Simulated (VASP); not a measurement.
Set up this calculation in VASP 6.6.1, as the native input.

```yaml
Task: single point
Functional: HSE06
Potentials_or_basis: VASP PAW PBE potentials, release 64 (Al, N)
Cutoff: 520 eV
k_mesh: 6 × 6 × 6
Occupations: gaussian, width 0.01 eV
Spin: no spin polarisation
Dipole_correction: no
Grid_for_exact_exchange_PRECFOCK: Normal
Further_INCAR_settings: ALGO = Normal; EDIFF = 1e-06; NBANDS = 11
Share_of_exact_exchange: 0.25
Screening_parameter: 0.2079 1/Å
```

AlN:

```
CELL_PARAMETERS angstrom
0.00000 2.02226 2.02226
2.02226 0.00000 2.02226
2.02226 2.02226 0.00000
ATOMIC_POSITIONS crystal
Al 0.50000 0.50000 0.50000
N 0.00000 0.00000 0.00000
```

The input as run:

POSCAR

```
AlN
1.0
    0.0000000000      2.0222575202      2.0222575202
    2.0222575202      0.0000000000      2.0222575202
    2.0222575202      2.0222575202      0.0000000000
Al N
1 1
Direct
    0.5000000000      0.5000000000      0.5000000000
    0.0000000000      0.0000000000      0.0000000000
```

INCAR.step1

```
ALGO     = Normal         # electronic algorithm
EDIFF    = 1E-5           # SCF threshold, eV
ENCUT    = 520            # plane-wave cutoff, eV
GGA      = PE             # functional
GGA_COMPAT= False        
ISIF     = 2              # what is computed and relaxed
ISMEAR   = 0              # smearing method
LASPH    = True           # aspherical terms in the spheres
LCHARG   = False          # write CHGCAR
LREAL    = False          # projectors in reciprocal space
LWAVE    = True           # write WAVECAR
NBANDS   = 11             # bands
NELM     = 120            # most SCF steps
PREC     = Accurate       # precision mode
SIGMA    = 0.01           # smearing width, eV
```

INCAR.step2

```
ALGO     = Normal         # electronic algorithm
EDIFF    = 1E-6           # SCF threshold, eV
ENCUT    = 520            # plane-wave cutoff, eV
GGA      = PE             # functional
GGA_COMPAT= False        
HFSCREEN = 0.2079         # screening, 1/A
ISIF     = 2              # what is computed and relaxed
ISMEAR   = 0              # smearing method
ISTART   = 1            
LASPH    = True           # aspherical terms in the spheres
LCHARG   = False          # write CHGCAR
LHFCALC  = True           # exact exchange
LREAL    = False          # projectors in reciprocal space
LWAVE    = False          # write WAVECAR
NBANDS   = 11             # bands
NELM     = 120            # most SCF steps
PREC     = Accurate       # precision mode
PRECFOCK = Normal       
SIGMA    = 0.01           # smearing width, eV
```

KPOINTS

```
k-points
0
Gamma
  6 6 6
```

Potentials or basis: VASP PAW PBE potentials, release 64 (Al, N).

Command:

```bash
$ cat potpaw_PBE.64/Al/POTCAR potpaw_PBE.64/N/POTCAR > POTCAR
$ cp INCAR.step1 INCAR
$ mpirun -np 1 vasp_std > vasp.out
$ cp INCAR.step2 INCAR
$ mpirun -np 1 vasp_std > vasp.out
```

Results of the run:

The pressure is -2.8 GPa and the band gap on the k mesh is 5.96 eV (least direct gap 7.18 eV).

Caveat: the k points lie up to 0.45 Å⁻¹ apart; the PAW data sets were made with another functional, which shifts forces and pressure a little.

Wall time 3 min on 1 thread of Intel(R) Xeon(R) Platinum 8375C CPU @ 2.90GHz (Ice Lake) (shared host), peak memory 0.24 GiB.
